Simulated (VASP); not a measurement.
# Zn (P6/mmm) in VASP: single point with LDA

Aim: the single point of Zn with LDA.

Everything below comes from runs of VASP 6.6.1. Logs are shortened: lines on timing, memory, paths and dates and some standing lists are left out, and cuts for length are marked.

## 1. The cell of the first run

The structure is hexagonal, space group P6/mmm (No. 191). Conventional cell: a = 2.336 Å, b = 2.336 Å, c = 2.409 Å, α = 90.00°, β = 90.00°, γ = 120.00°. Within 3.1 Å of Zn (site symmetry 6/mmm) lie 8 Zn at 2.34 to 2.41 Å.

This isn't the form of Zn at room conditions, which is hcp.

## 2. Single point, LDA

INCAR

```
PREC = Accurate ; ENCUT = 500
EDIFF = 1E-6 ; ISMEAR = -1
SIGMA = 0.08 ; LREAL = False
LASPH = True ; NELM = 120
ALGO = Normal ; ISIF = 2
LWAVE = False ; LCHARG = False
NBANDS = 12 ; GGA_COMPAT = False
```

KPOINTS

```
Automatic mesh
0
Gamma
  18 18 17
```

POSCAR

```
Zn
1.0
    2.3364979391      0.0000000000      0.0000000000
   -1.1682489695      2.0234665712      0.0000000000
    0.0000000000      0.0000000000      2.4092213415
Zn
1
Direct
    0.0000000000      0.0000000000      0.0000000000
```

Potentials or basis: VASP PAW LDA potentials, release 64 (Zn).

The run is started by

```bash
$ cat potpaw_LDA.64/Zn/POTCAR > POTCAR
$ mpirun -np 1 vasp_std > vasp.out
```

OUTCAR:

```text
PREC = Accurate
   ENCUT = 500
   EDIFF = 1E-6
   ISMEAR = -1
   LREAL = False
   LASPH = True
   NELM = 120
   ISIF = 2

 ion  position               nearest neighbor table
   1  0.000  0.000  0.000-

  LATTYP: Found a hexagonal cell.
 ALAT       =     2.3364979391
 C/A-ratio  =     1.0311249589

  Lattice vectors:

 A1 = (   2.3364979391,   0.0000000000,   0.0000000000)
 A2 = (  -1.1682489695,   2.0234665712,   0.0000000000)
 A3 = (   0.0000000000,   0.0000000000,   2.4092213415)

Analysis of symmetry for initial positions (statically):
=====================================================================
 Subroutine PRICEL returns:
 Original cell was already a primitive cell.

 Routine SETGRP: Setting up the symmetry group for a
 hexagonal supercell.

 Subroutine GETGRP returns: Found 24 space group operations
 (whereof 24 operations were pure point group operations)
 out of a pool of 24 trial point group operations.

The static configuration has the point symmetry D_6h.

Analysis of symmetry for dynamics (positions and initial velocities):
=====================================================================
 Subroutine PRICEL returns:
 Original cell was already a primitive cell.

 Routine SETGRP: Setting up the symmetry group for a
 hexagonal supercell.

 Subroutine GETGRP returns: Found 24 space group operations
 (whereof 24 operations were pure point group operations)
 out of a pool of 24 trial point group operations.

The dynamic configuration has the point symmetry D_6h.

 Subroutine INISYM returns: Found 24 space group operations
 (whereof 24 operations are pure point group operations),
 and found     1 'primitive' translations

----------------------------------------------------------------------------------------

                                     Primitive cell

  volume of cell :      11.3904

  direct lattice vectors                    reciprocal lattice vectors
     2.336497939  0.000000000  0.000000000     0.427990962  0.247100697  0.000000000
    -1.168248970  2.023466571  0.000000000     0.000000000  0.494201394  0.000000000
     0.000000000  0.000000000  2.409221341     0.000000000  0.000000000  0.415071867

  length of vectors
     2.336497939  2.336497939  2.409221341     0.494201394  0.494201394  0.415071867

  position of ions in fractional coordinates (direct lattice)
     0.000000000  0.000000000  0.000000000

  ion indices of the primitive-cell ions
   primitive index   ion index
                 1           1

----------------------------------------------------------------------------------------

 KPOINTS: Automatic mesh

Automatic generation of k-mesh.
 Grid dimensions read from file:
 generate k-points for:   18   18   17

 Generating k-lattice:

  Cartesian coordinates                     Fractional coordinates (reciprocal lattice)
     0.023777276  0.013727816  0.000000000     0.055555556  0.000000000  0.000000000
     0.000000000  0.027455633  0.000000000     0.000000000  0.055555556  0.000000000
     0.000000000  0.000000000  0.024415992     0.000000000  0.000000000  0.058823529

  Length of vectors
     0.027455633  0.027455633  0.024415992

  Shift w.r.t. Gamma in fractional coordinates (k-lattice)
     0.000000000  0.000000000  0.000000000

 Subroutine IBZKPT returns following result:
 ===========================================

 Found    333 irreducible k-points:

 Following reciprocal coordinates:
            Coordinates               Weight
  0.000000  0.000000  0.000000      1.000000
  0.055556  0.000000  0.000000      6.000000
  0.111111  0.000000  0.000000      6.000000
  0.166667  0.000000  0.000000      6.000000
  0.222222  0.000000  0.000000      6.000000
  0.277778  0.000000  0.000000      6.000000
[... 16 lines left out ...]
  0.333333  0.111111  0.000000     12.000000
  0.388889  0.111111  0.000000     12.000000
 [... further k-points ...]
   k-points           NKPTS =    333   k-points in BZ     NKDIM =    333   number of bands    NBANDS=     12
   number of dos      NEDOS =    301   number of ions     NIONS =      1
   total plane-waves  NPLWV =   5832
   dimension x,y,z NGX =    18 NGY =   18 NGZ =   18
   dimension x,y,z NGXF=    36 NGYF=   36 NGZF=   36
   ions per type =               1
   NGX,Y,Z   is equivalent  to a cutoff of  12.81, 12.81, 12.42 a.u.
   NGXF,Y,Z  is equivalent  to a cutoff of  25.61, 25.61, 24.84 a.u.
 SYSTEM =  unknown system
   PREC   = accura    normal or accurate (medium, high low for compatibility)
   ISTART =      0    job   : 0-new  1-cont  2-samecut
   ICHARG =      2    charge: 1-file 2-atom 10-const
   ISPIN  =      1    spin polarized calculation?
   LNONCOLLINEAR =      F non collinear calculations
   LSORBIT =      F    spin-orbit coupling
   LASPH  =      T    aspherical Exc in radial PAW
   ENCUT  =  500.0 eV  36.75 Ry    6.06 a.u.   4.26  4.26  4.39*2*pi/ulx,y,z
   NELM   =    120;   NELMIN=  2; NELMDL= -5     # of ELM steps
   EDIFF  = 0.1E-05   stopping-criterion for ELM
   LREAL  =      F    real-space projection
[... 7 lines left out ...]
   TEBEG  =    0.0;   TEEND  =   0.0 temperature during run
   PSTRESS=    0.0 pullay stress
   NELECT =      12.0000    total number of electrons
   NUPDOWN=      -1.0000    fix difference up-down
   EMIN   =  10.00;   EMAX   =-10.00  energy-range for DOS
   EFERMI =   0.00;   METHOD = LEGACY
   ISMEAR =    -1;   SIGMA  =   0.08  broadening in eV -4-tet -1-fermi 0-gaus
   EFERMI_NEDOS =   21; number of points for ismear=-14 and -15
   IALGO  =     38    algorithm
   IMIX   =      4    mixing-type and parameters
     AMIX     =   0.40;   BMIX     =  1.00
     AMIX_MAG =   1.60;   BMIX_MAG =  1.00
  volume/ion in A,a.u.               =      11.39        76.87
  Fermi-wavevector in a.u.,A,eV,Ry     =   1.665799  3.147903 37.754609  2.774885
  Thomas-Fermi vector in A             =   2.752106
   LORBIT       =      0    0 simple, 1 ext, 2 COOP (PROOUT), +10 PAW based schemes
   GGA     = CA    functional components
   LHFCALC =     F    Hartree Fock is set to
   AEXX    =    0.0000 exact exchange contribution
   IVDW    =     0    specifies the selected vdW correction
   LEPSILON=     F    determine dielectric tensor
   LRPA    =     F    only Hartree local field effects (RPA)
 non-spin polarized calculation
  energy-cutoff  :      500.00
  volume of cell :       11.39
 maximum number of plane-waves:       302
 NGX is ok and might be reduce to    18

 number of electron      12.0000011 magnetization

 Free energy of the ion-electron system (eV)
  ---------------------------------------------------
  ext. energy  EPLUGINS =         0.00000000
  ---------------------------------------------------
  free energy    TOTEN  =        -1.30557938 eV

  energy without entropy =       -1.29971951  energy(sigma->0) =       -1.30264945

 E-fermi :   5.4169     XC(G=0): -13.4607

 val. band max:        5.3830127019   @ k =   0.2222   0.1667   0.4706
 cond. band min:       5.4482513199   @ k =   0.1111   0.0000   0.3529
 fundamental gap:      0.0652386180
 Fermi energy:         5.4168784607

 k-point     1 :       0.0000    0.0000    0.0000
  band No.  band energies     occupation
      1      -7.6963      2.00000
      2      -4.7150      2.00000
      3      -3.5912      2.00000
      4      -3.5912      2.00000
      5      -2.3893      2.00000
      6      -2.3893      2.00000
      7      17.6329      0.00000
      8      22.6362      0.00000
      9      28.2064      0.00000
     10      28.9517      0.00000
     11      28.9517      0.00000
     12      31.7674      0.00000

 k-point     2 :       0.0556    0.0000    0.0000
  band No.  band energies     occupation
      1      -7.5744      2.00000
      2      -4.6927      2.00000
      3      -3.6189      2.00000
      4      -3.5497      2.00000
      5      -2.4210      2.00000
      6      -2.3950      2.00000
      7      17.7888      0.00000
      8      22.6378      0.00000
      9      26.4041      0.00000
     10      27.8518      0.00000
     11      28.3538      0.00000
     12      33.0408      0.00000

 k-point     3 :       0.1111    0.0000    0.0000
  band No.  band energies     occupation
      1      -7.2147      2.00000
      2      -4.6295      2.00000
      3      -3.6916      2.00000
      4      -3.4288      2.00000
      5      -2.5112      2.00000
      6      -2.4116      2.00000
      7      18.2504      0.00000
      8      22.2516      0.00000
      9      23.6734      0.00000
     10      26.1339      0.00000
     11      27.8067      0.00000
     12      35.2797      0.00000

 k-point     4 :       0.1667    0.0000    0.0000
  band No.  band energies     occupation
      1      -6.6401      2.00000
      2      -4.5382      2.00000
      3      -3.7708      2.00000
      4      -3.2398      2.00000
      5      -2.6457      2.00000
      6      -2.4370      2.00000
      7      19.0018      0.00000
      8      19.5859      0.00000
      9      23.2828      0.00000
     10      24.4855      0.00000
     11      27.2127      0.00000
     12      37.7889      0.00000

 k-point     5 :       0.2222    0.0000    0.0000
  band No.  band energies     occupation
      1      -5.9210      2.00000
      2      -4.4496      2.00000
      3      -3.7537      2.00000
      4      -3.0014      2.00000
      5      -2.8051      2.00000
      6      -2.4681      2.00000
      7      16.4972      0.00000
      8      20.0197      0.00000
      9      23.0066      0.00000
     10      23.5106      0.00000
     11      26.7004      0.00000
     12      40.4334      0.00000

 k-point     6 :       0.2778    0.0000    0.0000
  band No.  band energies     occupation
      1      -5.2784      2.00000
      2      -4.3821      2.00000
      3      -3.4035      2.00000
      4      -2.9685      2.00000
      5      -2.7389      2.00000
      6      -2.5010      2.00000
      7      13.5307      0.00000
      8      21.2768      0.00000
      9      21.7358      0.00000
     10      23.8136      0.00000
     11      26.3695      0.00000
     12      38.6019      0.00000

 k-point     7 :       0.3333    0.0000    0.0000
  band No.  band energies     occupation
      1      -5.0278      2.00000
      2      -4.2665      2.00000
      3      -3.1167      2.00000
      4      -2.5319      2.00000
      5      -2.4863      2.00000
      6      -2.4831      2.00000
      7      10.7504      0.00000
      8      20.7030      0.00000
      9      22.7420      0.00000
     10      24.0642      0.00000
     11      26.3204      0.00000
     12      35.9707      0.00000

 k-point     8 :       0.3889    0.0000    0.0000
  band No.  band energies     occupation
      1      -5.0325      2.00000
      2      -4.1414      2.00000
      3      -3.2340      2.00000
      4      -2.5570      2.00000
      5      -2.2675      2.00000
      6      -1.1383      2.00000
      7       8.2086      0.00000
      8      19.9372      0.00000
      9      24.1748      0.00000
     10      24.3715      0.00000
     11      26.5858      0.00000
     12      33.5138      0.00000
[... 166 lines left out ...]
 k-point    20 :       0.1667    0.1111    0.0000
  band No.  band energies     occupation
      1      -5.5954      2.00000
      2      -4.3765      2.00000
      3      -3.9615      2.00000
      4      -2.8446      2.00000
      5      -2.7405      2.00000
      6      -2.5022      2.00000
      7      16.7930      0.00000
      8      18.6807      0.00000
      9      20.4497      0.00000
     10      24.2970      0.00000
     11      30.6061      0.00000
     12      35.6488      0.00000

 k-point    21 :       0.2222    0.1111    0.0000
  band No.  band energies     occupation
      1      -4.9532      2.00000
      2      -4.3221      2.00000
      3      -3.8112      2.00000
      4      -2.9840      2.00000
      5      -2.5462      2.00000
      6      -2.2740      2.00000
      7      13.8307      0.00000
      8      17.6444      0.00000
      9      21.6962      0.00000
     10      24.8163      0.00000
     11      30.1064      0.00000
     12      37.7964      0.00000

 k-point    22 :       0.2778    0.1111    0.0000
  band No.  band energies     occupation
      1      -4.7522      2.00000
      2      -4.2288      2.00000
      3      -3.3151      2.00000
      4      -3.1102      2.00000
      5      -2.5879      2.00000
      6      -1.5322      2.00000
      7      11.0501      0.00000
      8      16.7997      0.00000
      9      23.1550      0.00000
     10      25.4870      0.00000
     11      29.5201      0.00000
     12      36.2651      0.00000

 k-point    23 :       0.3333    0.1111    0.0000
  band No.  band energies     occupation
      1      -4.8045      2.00000
      2      -4.1122      2.00000
      3      -3.2099      2.00000
      4      -2.8523      2.00000
      5      -2.6219      2.00000
      6      -0.3716      2.00000
      7       8.4982      0.00000
      8      16.1715      0.00000
      9      24.7865      0.00000
     10      26.2671      0.00000
     11      28.9941      0.00000
     12      33.8240      0.00000

 k-point    24 :       0.3889    0.1111    0.0000
  band No.  band energies     occupation
      1      -4.8696      2.00000
      2      -4.0376      2.00000
      3      -3.2736      2.00000
      4      -2.6442      2.00000
      5      -2.5922      2.00000
      6       1.0585      2.00000
      7       6.2937      0.00003
      8      15.7830      0.00000
      9      26.4873      0.00000
     10      27.0626      0.00000
     11      28.5215      0.00000
     12      31.6320      0.00000

 [... further k-points ...]
[... 5 lines left out ...]
  --------------------------------------------------------------------------------------
  -------------------------------------------------------------------------------------
  Total        3.3279979      3.3279979      3.2762930      0.0000000      0.0000000      0.0000000
  in kB      468.1181617    468.1181617    460.8453166      0.0000000      0.0000000      0.0000000
  external PRESSURE =     465.6938800 kB  Pullay stress =       0.0000000 kB

 VOLUME and BASIS-vectors are now :
 -----------------------------------------------------------------------------
  energy-cutoff  :      500.00
  volume of cell :       11.39
      direct lattice vectors                 reciprocal lattice vectors
     2.336497939  0.000000000  0.000000000     0.427990962  0.247100697  0.000000000
    -1.168248970  2.023466571  0.000000000     0.000000000  0.494201394  0.000000000
     0.000000000  0.000000000  2.409221341     0.000000000  0.000000000  0.415071867

 POSITION                                       TOTAL-FORCE (eV/Angst)
 -----------------------------------------------------------------------------------
      0.00000      0.00000      0.00000         0.000000      0.000000      0.000000
 -----------------------------------------------------------------------------------
    total drift:                                0.000000      0.000000     -0.000000

  FREE ENERGIE OF THE ION-ELECTRON SYSTEM (eV)
  ---------------------------------------------------
  free  energy   TOTEN  =        -1.3055793808 eV

  energy  without entropy=       -1.2997195132  energy(sigma->0) =       -1.30264945
```

It took 36 s on 1 thread of AMD EPYC (Zen 4), shared host; peak memory 0.12 GiB.

What came out:

```yaml
Free_energy: -1.3056 eV
Pressure: 46.6 GPa
Band_gap_on_the_k_mesh: zero (bands 6 and 7 overlap by 8.68 eV)
```

Caveat: the cell stands under pressure.

The gap in the log of VASP goes by the Fermi energy; the results here count the filled bands.